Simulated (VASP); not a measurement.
# TeWO in VASP: further runs

The runs below take TeWO through single point, with PBE.

Program: VASP 6.6.1. These are calculated values, not measurements. Logs are shortened: lines on timing, memory, paths and dates and some standing lists are left out, and cuts for length are marked.

## Step 1: The cell of the first run

The cell holds a slab with vacuum, 3 atoms: a = 3.173 Å, b = 3.173 Å, c = 30.645 Å, α = 90.00°, β = 90.00°, γ = 120.00°.

## Step 2: Single point, PBE

INCAR reads:

```
  ALGO = Normal
  DIPOL = 0.5 0.5 0.294
  EDIFF = 1E-7
  ENCUT = 520
  GGA = PE
  IDIPOL = 3
  ISIF = 2
  ISMEAR = -1
  LASPH = T
  LCHARG = F
  LDIPOL = T
  LREAL = F
  LWAVE = F
  NBANDS = 20
  NELM = 80
  PREC = Accurate
  SIGMA = 0.02
```

KPOINTS reads:

```
k-points
0
Gamma
  12 12 1
```

POSCAR reads:

```
TeWO
1.0
    3.1729585529      0.0000000000      0.0000000000
   -1.5864792765      2.7478627119      0.0000000000
    0.0000000000      0.0000000000     30.6454919224
W O Te
1 1 1
Direct
    0.3333333333      0.6666666667      0.3033886554
    0.6666666667      0.3333333333      0.3381098382
    0.6666666667      0.3333333333      0.2395446324
```

Potentials or basis: VASP PAW PBE potentials, release 64 (W_sv, O, Te).

Command:

```bash
> cat potpaw_PBE.64/W_sv/POTCAR potpaw_PBE.64/O/POTCAR potpaw_PBE.64/Te/POTCAR > POTCAR
> mpirun -np 1 vasp_std > vasp.out
```

OUTCAR:

```text
EDIFF = 1E-7
   ENCUT = 520
   GGA = PE
   ISIF = 2
   ISMEAR = -1
   LASPH = T
   LREAL = F
   NELM = 80
   PREC = Accurate

 ion  position               nearest neighbor table
   1  0.333  0.667  0.303-   2 2.12   2 2.12   2 2.12   3 2.68   3 2.68   3 2.68
   2  0.667  0.333  0.338-   1 2.12   1 2.12   1 2.12
   3  0.667  0.333  0.240-   1 2.68   1 2.68   1 2.68

  LATTYP: Found a hexagonal cell.
 ALAT       =     3.1729585529
 C/A-ratio  =     9.6583335116

  Lattice vectors:

 A1 = (   3.1729585529,   0.0000000000,   0.0000000000)
 A2 = (  -1.5864792765,   2.7478627119,   0.0000000000)
 A3 = (   0.0000000000,   0.0000000000,  30.6454919224)

Analysis of symmetry for initial positions (statically):
=====================================================================
 Subroutine PRICEL returns:
 Original cell was already a primitive cell.

 Routine SETGRP: Setting up the symmetry group for a
 hexagonal supercell.

 Subroutine GETGRP returns: Found  6 space group operations
 (whereof  6 operations were pure point group operations)
 out of a pool of 24 trial point group operations.

The static configuration has the point symmetry C_3v.

Analysis of symmetry for dynamics (positions and initial velocities):
=====================================================================
 Subroutine PRICEL returns:
 Original cell was already a primitive cell.

 Routine SETGRP: Setting up the symmetry group for a
 hexagonal supercell.

 Subroutine GETGRP returns: Found  6 space group operations
 (whereof  6 operations were pure point group operations)
 out of a pool of 24 trial point group operations.

The dynamic configuration has the point symmetry C_3v.

 Subroutine INISYM returns: Found  6 space group operations
 (whereof  6 operations are pure point group operations),
 and found     1 'primitive' translations

----------------------------------------------------------------------------------------

                                     Primitive cell

  volume of cell :     267.1936

  direct lattice vectors                    reciprocal lattice vectors
     3.172958553  0.000000000  0.000000000     0.315163272  0.181959600  0.000000000
    -1.586479276  2.747862712  0.000000000     0.000000000  0.363919200  0.000000000
     0.000000000  0.000000000 30.645491922     0.000000000  0.000000000  0.032631227

  length of vectors
     3.172958553  3.172958553 30.645491922     0.363919200  0.363919200  0.032631227

  position of ions in fractional coordinates (direct lattice)
     0.333333333  0.666666667  0.303388655
     0.666666667  0.333333333  0.338109838
     0.666666667  0.333333333  0.239544632

  ion indices of the primitive-cell ions
   primitive index   ion index
                 1           1
                 2           2
                 3           3

----------------------------------------------------------------------------------------

 KPOINTS: k-points

Automatic generation of k-mesh.
 Grid dimensions read from file:
 generate k-points for:   12   12    1

 Generating k-lattice:

  Cartesian coordinates                     Fractional coordinates (reciprocal lattice)
     0.026263606  0.015163300  0.000000000     0.083333333  0.000000000  0.000000000
     0.000000000  0.030326600  0.000000000     0.000000000  0.083333333  0.000000000
     0.000000000  0.000000000  0.032631227     0.000000000  0.000000000  1.000000000

  Length of vectors
     0.030326600  0.030326600  0.032631227

  Shift w.r.t. Gamma in fractional coordinates (k-lattice)
     0.000000000  0.000000000  0.000000000

 Subroutine IBZKPT returns following result:
 ===========================================

 Found     19 irreducible k-points:

 Following reciprocal coordinates:
            Coordinates               Weight
  0.000000  0.000000  0.000000      1.000000
  0.083333 -0.000000  0.000000      6.000000
  0.166667 -0.000000  0.000000      6.000000
  0.250000 -0.000000  0.000000      6.000000
  0.333333  0.000000  0.000000      6.000000
  0.416667  0.000000  0.000000      6.000000
[... 11 lines left out ...]
  0.333333  0.250000  0.000000     12.000000
  0.333333  0.333333  0.000000      2.000000
   k-points           NKPTS =     19   k-points in BZ     NKDIM =     19   number of bands    NBANDS=     20
   number of dos      NEDOS =    301   number of ions     NIONS =      3
   total plane-waves  NPLWV = 138240
   dimension x,y,z NGX =    24 NGY =   24 NGZ =  240
   dimension x,y,z NGXF=    48 NGYF=   48 NGZF=  480
   ions per type =               1   1   1
   NGX,Y,Z   is equivalent  to a cutoff of  12.57, 12.57, 13.02 a.u.
   NGXF,Y,Z  is equivalent  to a cutoff of  25.15, 25.15, 26.04 a.u.
 SYSTEM =  unknown system
   PREC   = accura    normal or accurate (medium, high low for compatibility)
   ISTART =      0    job   : 0-new  1-cont  2-samecut
   ICHARG =      2    charge: 1-file 2-atom 10-const
   ISPIN  =      1    spin polarized calculation?
   LNONCOLLINEAR =      F non collinear calculations
   LSORBIT =      F    spin-orbit coupling
   LASPH  =      T    aspherical Exc in radial PAW
   ENCUT  =  520.0 eV  38.22 Ry    6.18 a.u.   5.90  5.90 56.98*2*pi/ulx,y,z
   NELM   =     80;   NELMIN=  2; NELMDL= -5     # of ELM steps
   EDIFF  = 0.1E-06   stopping-criterion for ELM
   LREAL  =      F    real-space projection
   EDIFFG = 0.1E-05   stopping-criterion for IOM
   NSW    =      0    number of steps for IOM
   IBRION =     -1    ionic relax: 0-MD 1-quasi-New 2-CG
   NFREE  =      0    steps in history (QN), initial steepest desc. (CG)
   ISIF   =      2    stress and relaxation
   ISYM   =      2    0-nonsym 1-usesym 2-fastsym
   POTIM  = 0.5000    time-step for ionic-motion
   TEBEG  =    0.0;   TEEND  =   0.0 temperature during run
   PSTRESS=    0.0 pullay stress
   NELECT =      26.0000    total number of electrons
   NUPDOWN=      -1.0000    fix difference up-down
   EMIN   =  10.00;   EMAX   =-10.00  energy-range for DOS
   EFERMI =   0.00;   METHOD = LEGACY
   ISMEAR =    -1;   SIGMA  =   0.02  broadening in eV -4-tet -1-fermi 0-gaus
   EFERMI_NEDOS =   21; number of points for ismear=-14 and -15
   IALGO  =     38    algorithm
   IMIX   =      4    mixing-type and parameters
     AMIX     =   0.40;   BMIX     =  1.00
     AMIX_MAG =   1.60;   BMIX_MAG =  1.00
  volume/ion in A,a.u.               =      89.06       601.04
  Fermi-wavevector in a.u.,A,eV,Ry     =   0.752992  1.422949  7.714470  0.566998
  Thomas-Fermi vector in A             =   1.850330
   LORBIT       =      0    0 simple, 1 ext, 2 COOP (PROOUT), +10 PAW based schemes
   GGA     = PE    functional components
   LHFCALC =     F    Hartree Fock is set to
   AEXX    =    0.0000 exact exchange contribution
   IVDW    =     0    specifies the selected vdW correction
   LEPSILON=     F    determine dielectric tensor
   LRPA    =     F    only Hartree local field effects (RPA)
 non-spin polarized calculation
  energy-cutoff  :      520.00
  volume of cell :      267.19
 maximum number of plane-waves:      7230
 NGX is ok and might be reduce to    24
   NGX = 11   NGY = 11   NGZ =113

 number of electron      25.9999997 magnetization

 dipolmoment           0.000000      0.000000      0.118827 electrons x Angstroem

 Free energy of the ion-electron system (eV)
  ---------------------------------------------------
  ext. energy  EPLUGINS =         0.00000000
  ---------------------------------------------------
  free energy    TOTEN  =       -22.86169098 eV

  energy without entropy =      -22.86169098  energy(sigma->0) =      -22.86169098

 E-fermi :  -1.6713     XC(G=0):  -2.5154

 val. band max:       -2.0120092638   @ k =   0.0000   0.0000   0.0000
 cond. band min:      -1.2780438718   @ k =   0.4167   0.0000   0.0000
 fundamental gap:      0.7339653920
 Fermi energy:        -1.6713108037

 k-point     1 :       0.0000    0.0000    0.0000
  band No.  band energies     occupation
      1     -77.0682      2.00000
      2     -41.3890      2.00000
      3     -41.0646      2.00000
      4     -41.0646      2.00000
      5     -21.4446      2.00000
      6     -16.7953      2.00000
[... 12 lines left out ...]
     19       2.0014      0.00000
     20       2.0014      0.00000

 k-point     2 :       0.0833   -0.0000    0.0000
  band No.  band energies     occupation
      1     -77.0670      2.00000
      2     -41.3845      2.00000
      3     -41.0890      2.00000
      4     -41.0701      2.00000
      5     -21.4085      2.00000
      6     -16.6809      2.00000
[... 12 lines left out ...]
     19       1.8492      0.00000
     20       1.9685      0.00000

 k-point     3 :       0.1667   -0.0000    0.0000
  band No.  band energies     occupation
      1     -77.0638      2.00000
      2     -41.3725      2.00000
      3     -41.1550      2.00000
      4     -41.0848      2.00000
      5     -21.3152      2.00000
      6     -16.3369      2.00000
[... 12 lines left out ...]
     19       2.0664      0.00000
     20       2.5033      0.00000

 k-point     4 :       0.2500   -0.0000    0.0000
  band No.  band energies     occupation
      1     -77.0594      2.00000
      2     -41.3561      2.00000
      3     -41.2437      2.00000
      4     -41.1049      2.00000
      5     -21.2000      2.00000
      6     -15.7683      2.00000
[... 12 lines left out ...]
     19       2.7610      0.00000
     20       3.2387      0.00000

 k-point     5 :       0.3333    0.0000    0.0000
  band No.  band energies     occupation
      1     -77.0551      2.00000
      2     -41.3446      2.00000
      3     -41.3261      2.00000
      4     -41.1249      2.00000
      5     -21.0990      2.00000
      6     -15.0123      2.00000
[... 12 lines left out ...]
     19       3.6955      0.00000
     20       3.9819      0.00000

 k-point     6 :       0.4167    0.0000    0.0000
  band No.  band energies     occupation
      1     -77.0519      2.00000
      2     -41.3963      2.00000
      3     -41.3255      2.00000
      4     -41.1395      2.00000
      5     -21.0336      2.00000
      6     -14.2098      2.00000
[... 12 lines left out ...]
     19       3.4663      0.00000
     20       4.4709      0.00000

 k-point     7 :       0.5000   -0.0000    0.0000
  band No.  band energies     occupation
      1     -77.0507      2.00000
      2     -41.4190      2.00000
      3     -41.3213      2.00000
      4     -41.1448      2.00000
      5     -21.0115      2.00000
      6     -13.7947      2.00000
[... 12 lines left out ...]
     19       3.8305      0.00000
     20       4.8787      0.00000
[... 162 lines left out ...]
 k-point    15 :       0.3333    0.1667    0.0000
  band No.  band energies     occupation
      1     -77.0507      2.00000
      2     -41.3756      2.00000
      3     -41.3211      2.00000
      4     -41.1903      2.00000
      5     -21.0047      2.00000
      6     -13.9351      2.00000
[... 12 lines left out ...]
     19       4.2799      0.00000
     20       5.3895      0.00000

 k-point    16 :       0.4167    0.1667    0.0000
  band No.  band energies     occupation
      1     -77.0497      2.00000
      2     -41.3906      2.00000
      3     -41.3175      2.00000
      4     -41.1997      2.00000
      5     -20.9852      2.00000
      6     -13.5533      2.00000
[... 12 lines left out ...]
     19       5.4322      0.00000
     20       5.6953      0.00000

 k-point    17 :       0.2500    0.2500    0.0000
  band No.  band energies     occupation
      1     -77.0507      2.00000
      2     -41.3554      2.00000
      3     -41.3208      2.00000
      4     -41.2113      2.00000
      5     -21.0025      2.00000
      6     -13.9773      2.00000
[... 12 lines left out ...]
     19       4.0625      0.00000
     20       5.2676      0.00000

 k-point    18 :       0.3333    0.2500    0.0000
  band No.  band energies     occupation
      1     -77.0491      2.00000
      2     -41.3599      2.00000
      3     -41.3153      2.00000
      4     -41.2457      2.00000
      5     -20.9702      2.00000
      6     -13.4151      2.00000
[... 12 lines left out ...]
     19       5.1478      0.00000
     20       6.0310      0.00000

 k-point    19 :       0.3333    0.3333    0.0000
  band No.  band energies     occupation
      1     -77.0485      2.00000
      2     -41.3372      2.00000
      3     -41.3132      2.00000
      4     -41.2830      2.00000
      5     -20.9575      2.00000
      6     -13.1997      2.00000
[... 12 lines left out ...]
     19       5.2317      0.00000
     20       6.9284      0.00000

------------------------ aborting loop because EDIFF is reached ----------------------------------------

 vacuum level on the upper side and lower side of the slab       (xc-potential included)         1.205        -1.222

  FORCE on cell =-STRESS in cart. coord.  units (eV):
  Direction    XX          YY          ZZ          XY          YZ          ZX
  --------------------------------------------------------------------------------------
  -------------------------------------------------------------------------------------
  Total        1.0810267      1.0810267      1.1439365     -0.0000000      0.0000000      0.0000000
  in kB        6.4821786      6.4821786      6.8594056     -0.0000000      0.0000000      0.0000000
  external PRESSURE =       6.6079209 kB  Pullay stress =       0.0000000 kB

 VOLUME and BASIS-vectors are now :
 -----------------------------------------------------------------------------
  energy-cutoff  :      520.00
  volume of cell :      267.19
      direct lattice vectors                 reciprocal lattice vectors
     3.172958553  0.000000000  0.000000000     0.315163272  0.181959600  0.000000000
    -1.586479276  2.747862712  0.000000000     0.000000000  0.363919200  0.000000000
     0.000000000  0.000000000 30.645491922     0.000000000  0.000000000  0.032631227

 POSITION                                       TOTAL-FORCE (eV/Angst)
 -----------------------------------------------------------------------------------
     -0.00000      1.83191      9.29749        -0.000000     -0.000000      0.045405
      1.58648      0.91595     10.36154         0.000000      0.000000      0.359211
      1.58648      0.91595      7.34096        -0.000000      0.000000     -0.404616
 -----------------------------------------------------------------------------------
    total drift:                               -0.000000     -0.000000     -0.000848

  FREE ENERGIE OF THE ION-ELECTRON SYSTEM (eV)
  ---------------------------------------------------
  free  energy   TOTEN  =       -22.8616909815 eV

  energy  without entropy=      -22.8616909810  energy(sigma->0) =      -22.86169098

 vacuum level on the upper side and lower side of the slab         3.796         1.316
```

It took 2.1 min on 1 thread of AMD EPYC 9R45 (Zen 5), shared host; peak memory 0.39 GiB.

Results:

* Free energy: -22.8617 eV
* Largest force: 0.405 eV/Å
* Band gap on the k mesh: 0.73 eV, indirect (least direct gap 1.69 eV)

Forces in eV/Å, atoms in the order of the input:
```
W    0.000  0.000  0.045
O    0.000  0.000  0.359
Te   0.000  0.000 -0.405
```

Levels at points of the mesh, in eV from the valence-band top:
```
           k point  band 9  band 10  band 11  band 12  band 13  band 14  band 15  band 16  band 17  band 18
(0.00, 0.00, 0.00)   -5.51    -4.44    -1.19    -1.19     0.00     2.17     2.17     2.33     3.39     3.77
(0.50, 0.00, 0.00)   -5.20    -4.95    -3.14    -1.52    -1.22     0.74     2.15     2.63     3.86     4.84
```

Caveat: spin-orbit coupling is left out, which moves the levels of the heavy elements.

## Step 3: Single point, PBE (strain +2.0%)

INCAR reads:

```
SYSTEM = TeWO
PREC = Accurate
ENCUT = 520
EDIFF = 1E-6
ISMEAR = -1
SIGMA = 0.02
LREAL = .False.
LASPH = .True.
NELM = 60
ALGO = Normal
ISIF = 2
LWAVE = .False.
LCHARG = .False.
LDIPOL = .True.
IDIPOL = 3
DIPOL = 0.5 0.5 0.294
GGA = PE
NBANDS = 20
```

KPOINTS reads:

```
regular mesh
0
Gamma
  12 12 1
  0 0 0
```

POSCAR reads:

```
TeWO
1.0
    3.2364177239      0.0000000000      0.0000000000
   -1.6182088620      2.8028199662      0.0000000000
    0.0000000000      0.0000000000     30.6454919224
W O Te
1 1 1
Direct
    0.3333333333      0.6666666667      0.3033553235
    0.6666666667      0.3333333333      0.3373416327
    0.6666666667      0.3333333333      0.2403461697
```

Potentials or basis: VASP PAW PBE potentials, release 64 (W_sv, O, Te).

Command:

```bash
> cat potpaw_PBE.64/W_sv/POTCAR potpaw_PBE.64/O/POTCAR potpaw_PBE.64/Te/POTCAR > POTCAR
> mpirun -np 1 vasp_std > vasp.out
```

OUTCAR:

```text
SYSTEM = TeWO
   PREC = Accurate
   ENCUT = 520
   EDIFF = 1E-6
   ISMEAR = -1
   LREAL = .False.
   LASPH = .True.
   NELM = 60
   ISIF = 2
   GGA = PE

 ion  position               nearest neighbor table
   1  0.333  0.667  0.303-   2 2.14   2 2.14   2 2.14   3 2.69   3 2.69   3 2.69
   2  0.667  0.333  0.337-   1 2.14   1 2.14   1 2.14
   3  0.667  0.333  0.240-   1 2.69   1 2.69   1 2.69

  LATTYP: Found a hexagonal cell.
 ALAT       =     3.2364177239
 C/A-ratio  =     9.4689544233

  Lattice vectors:

 A1 = (   3.2364177239,   0.0000000000,   0.0000000000)
 A2 = (  -1.6182088620,   2.8028199662,   0.0000000000)
 A3 = (   0.0000000000,   0.0000000000,  30.6454919224)

Analysis of symmetry for initial positions (statically):
=====================================================================
 Subroutine PRICEL returns:
 Original cell was already a primitive cell.

 Routine SETGRP: Setting up the symmetry group for a
 hexagonal supercell.

 Subroutine GETGRP returns: Found  6 space group operations
 (whereof  6 operations were pure point group operations)
[... 162 lines left out ...]

 val. band max:       -2.0084396444   @ k =   0.0000   0.0000   0.0000
 cond. band min:      -1.4553192728   @ k =   0.3333   0.3333   0.0000
 fundamental gap:      0.5531203716
 Fermi energy:        -1.7402674891

 k-point     1 :       0.0000    0.0000    0.0000
  band No.  band energies     occupation
      1     -77.2505      2.00000
      2     -41.5300      2.00000
      3     -41.2675      2.00000
      4     -41.2675      2.00000
      5     -21.4314      2.00000
      6     -16.5792      2.00000
[... 426 lines left out ...]
     19       5.0827      0.00000
     20       6.6640      0.00000

------------------------ aborting loop because EDIFF is reached ----------------------------------------

 vacuum level on the upper side and lower side of the slab       (xc-potential included)         1.110        -1.124

  FORCE on cell =-STRESS in cart. coord.  units (eV):
  Direction    XX          YY          ZZ          XY          YZ          ZX
  --------------------------------------------------------------------------------------
  -------------------------------------------------------------------------------------
  Total       -0.9949941     -0.9949941      1.0817155      0.0000000      0.0000000      0.0000000
  in kB       -5.7346212     -5.7346212      6.2344372      0.0000000      0.0000000      0.0000000
  external PRESSURE =      -1.7449351 kB  Pullay stress =       0.0000000 kB

 VOLUME and BASIS-vectors are now :
 -----------------------------------------------------------------------------
  energy-cutoff  :      520.00
  volume of cell :      277.99
      direct lattice vectors                 reciprocal lattice vectors
     3.236417724  0.000000000  0.000000000     0.308983600  0.178391765  0.000000000
    -1.618208862  2.802819966  0.000000000     0.000000000  0.356783529  0.000000000
     0.000000000  0.000000000 30.645491922     0.000000000  0.000000000  0.032631227

 POSITION                                       TOTAL-FORCE (eV/Angst)
 -----------------------------------------------------------------------------------
     -0.00000      1.86855      9.29647        -0.000000      0.000000      0.083503
      1.61821      0.93427     10.33800         0.000000     -0.000000      0.319552
      1.61821      0.93427      7.36553        -0.000000      0.000000     -0.403054
 -----------------------------------------------------------------------------------
    total drift:                               -0.000000     -0.000000     -0.000165

  FREE ENERGIE OF THE ION-ELECTRON SYSTEM (eV)
  ---------------------------------------------------
  free  energy   TOTEN  =       -22.8461832384 eV

  energy  without entropy=      -22.8461832241  energy(sigma->0) =      -22.84618323

 vacuum level on the upper side and lower side of the slab         3.618         1.347
```

It took 1.9 min on 1 thread of AMD EPYC 9R45 (Zen 5), shared host; peak memory 0.41 GiB.

Results:

```yaml
Free_energy: -22.8462 eV
Largest_force: 0.403 eV/Å
Band_gap_on_the_k_mesh: 0.55 eV, indirect (least direct gap 1.67 eV)
```

Forces in eV/Å, atoms in the order of the input:
```
W    0.000  0.000  0.084
O    0.000  0.000  0.320
Te   0.000  0.000 -0.403
```

Caveat: the cell differs from its parent crystal (strain +2.0%); spin-orbit coupling is left out, which moves the levels of the heavy elements.
